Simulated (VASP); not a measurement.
A run of VASP 6.6.1 is set up as follows.

The input POSCAR:

```
SiSe3
1.0
    6.4807690912      0.0000000000      0.0000000000
   -3.2403845456      5.6125106690      0.0000000000
    0.0000000000      0.0000000000      5.2018171285
Si Se
2 6
Direct
    0.3333333333      0.6666666667      0.2500000000
    0.6666666667      0.3333333333      0.7500000000
    0.8330000000      0.6660000000      0.2500000000
    0.1670000000      0.8330000000      0.7500000000
    0.3340000000      0.1670000000      0.2500000000
    0.1670000000      0.3340000000      0.7500000000
    0.8330000000      0.1670000000      0.2500000000
    0.6660000000      0.8330000000      0.7500000000
```

Contents of INCAR.step1:

```
PREC = Accurate
ENCUT = 550
ISMEAR = 0
SIGMA = 0.1
LREAL = F
LASPH = T
NELM = 120
NBANDS = 32
GGA = PE
ALGO = Normal
EDIFF = 1E-5
LWAVE = T
LCHARG = F
GGA_COMPAT = F
```

File INCAR.step2:

```
PREC = Accurate
ENCUT = 550
EDIFF = 1E-6
ISMEAR = 0
SIGMA = 0.1
LREAL = F
LASPH = T
NELM = 120
ALGO = Normal
ISIF = 2
LWAVE = F
LCHARG = F
METAGGA = R2SCAN
LMIXTAU = T
NBANDS = 32
ISTART = 1
GGA_COMPAT = F
```

KPOINTS

```
Automatic mesh
0
Gamma
  3 3 4
```

Potentials or basis: VASP PAW PBE potentials, release 64 (Si, Se).

The run is started by

```bash
$ cat potpaw_PBE.64/Si/POTCAR potpaw_PBE.64/Se/POTCAR > POTCAR
$ cp INCAR.step1 INCAR
$ mpirun -np 1 vasp_std > vasp.out
$ cp INCAR.step2 INCAR
$ mpirun -np 1 vasp_std > vasp.out
```

(1) What does it give for the band gap on the k mesh?

(2) What does it give for the largest force?

## Answers

(1) zero (bands 22 and 23 overlap by 1.44 eV).

(2) 0.648 eV/Å.

Caveat: the k points lie up to 0.37 Å⁻¹ apart, too coarse for converged energies and pressures of a metal; the PAW data sets were made with another functional, which shifts forces and pressure a little.

Cost: the r2SCAN single point behind this (8 atoms in its input) needed 3.8 min of wall time on one MPI rank of Intel Xeon (Emerald Rapids). The host was shared with other jobs.
